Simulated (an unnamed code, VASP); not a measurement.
# One calculation of TiAl, two programs

```
Ti Al
1.0
     3.17906    0.00000    0.00000
     0.00000    3.17906    0.00000
     0.00000    0.00000    3.17906
Ti Al
1 1
Direct
  0.98263 0.04231 0.98862
  0.42254 0.49750 0.53521
```

Change from the starting cell: atoms moved at random, drawn with an rms of 0.15 Å.

Alike in both runs: functional LDA; k mesh 8 × 8 × 8; occupations methfessel-paxton of order 1, width 0.1 eV; no spin polarisation; Hubbard terms Ti d U = 2.0 eV.

```csv
,VASP,unnamed code
version,VASP 6.6.1,unnamed code
potentials or method,"VASP PAW LDA potentials, release 64 (Ti_sv, Al), cutoff 520 eV","all-electron LAPW, scalar-relativistic"
task,single point,band structure
```

```tsv
	VASP	unnamed code	unnamed code less VASP
gap on the k mesh at the Fermi level (eV)	none	none	-
pressure (GPa)	-0.3	-1.0	-0.67
traceless stress, the component that is largest in VASP (GPa)	-2.38	-2.30	+0.084
rms of the force components (eV/Å)	1.106	1.078	-0.0280
```

LDA's correlation is that of Perdew and Zunger in VASP and of Perdew and Wang (1992) in the unnamed code. The programs project onto different local orbitals, so the same U acts differently, and such runs can settle in different states. Atom by atom the forces differ by 0.028 eV/Å (rms over components). A gap of «none» marks a metal or a gap that the smearing closes. The unnamed code ran all-electron here, and VASP with PAW potentials.

Noted on the unnamed code's run: U is the effective U less J, on atomic orbitals that reach past the spheres.

Time and hardware:

|  | VASP | unnamed code |
| --- | --- | --- |
| wall time | not given | 73 s |
| run on | 1 core | 1 thread |
| processor | Intel Xeon Platinum 8259CL (Skylake/Cascade Lake) | Intel Xeon at 2.7 GHz |
| launch command | `mpirun -np 1 vasp_std > vasp.out` | `dft run input.yaml --threads 1 --pin off --max-ram 3072MiB --backend cpu --events-out ev --progress --plain --runs-dir out` |

Each run was timed once on a host shared with other jobs, which can slow it. A time includes anything else that the run computed. The unnamed code was a development build.
